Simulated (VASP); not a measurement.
Set up this calculation in VASP 6.6.1, as the native input.

```
Task                   : single point
Functional             : PBE
Potentials or basis    : VASP PAW PBE potentials, release 64 (Sc_sv, Al)
Cutoff                 : 520 eV
k mesh                 : 4 × 4 × 4
Occupations            : gaussian, width 0.1 eV
Spin                   : collinear spin
Starting moments       : [1.0, 1.0, 1.0, 1.0, 0.0] μB
Dipole correction      : no
Further INCAR settings : ALGO = Fast; EDIFF = 1e-07; NBANDS = 36
```

The structure of Sc4Al lies in POSCAR:

```
Sc4Al
1.0
   -3.5388838974      3.5388838974      2.2257601676
    3.5388838974     -3.5388838974      2.2257601676
    3.5388838974      3.5388838974     -2.2257601676
Sc Al
4 1
Direct
    0.2009547757      0.3927431120      0.5936978878
    0.6072568880      0.2009547757      0.8082116637
    0.3927431120      0.7990452243      0.1917883363
    0.7990452243      0.6072568880      0.4063021122
    0.0000000000      0.0000000000      0.0000000000
```

One way to write it, as run:

INCAR

```
PREC     = Accurate       # precision mode
ENCUT    = 520            # plane-wave cutoff, eV
EDIFF    = 1E-7           # SCF threshold, eV
ISMEAR   = 0              # smearing method
SIGMA    = 0.1            # smearing width, eV
LREAL    = False          # projectors in reciprocal space
LASPH    = True           # aspherical terms in the spheres
NELM     = 150            # most SCF steps
ALGO     = Fast           # electronic algorithm
ISIF     = 2              # what is computed and relaxed
LWAVE    = False          # write WAVECAR
LCHARG   = True           # write CHGCAR
ISPIN    = 2              # spin polarisation
MAGMOM   = 1 1 1 1 0      # initial moments
LORBIT   = 11             # projections on sites
LMAXMIX  = 4              # l up to which the mixer works
GGA      = PE             # functional
LELF     = True           # ELF
LVHAR    = True         
NBANDS   = 36             # bands
```

KPOINTS

```
regular mesh
0
Gamma
  4 4 4
```

Potentials or basis: VASP PAW PBE potentials, release 64 (Sc_sv, Al).

Command:

```console
$ cat potpaw_PBE.64/Sc_sv/POTCAR potpaw_PBE.64/Al/POTCAR > POTCAR
$ mpirun -np 1 vasp_std > vasp.out
```

It gave:

```
Pressure                                              : 0.1 GPa
Largest force                                         : 0.045 eV/Å
Net moment                                            : 0.00 μB per cell
Valence electrons inside the program's atomic spheres : Sc 9.44; Al 0.78
```

Caveat: the k points lie up to 0.42 Å⁻¹ apart.

Run time: 3.1 min on 1 thread of Intel(R) Xeon(R) 6975P-C (Granite Rapids), on a shared host, peak memory 0.36 GiB.
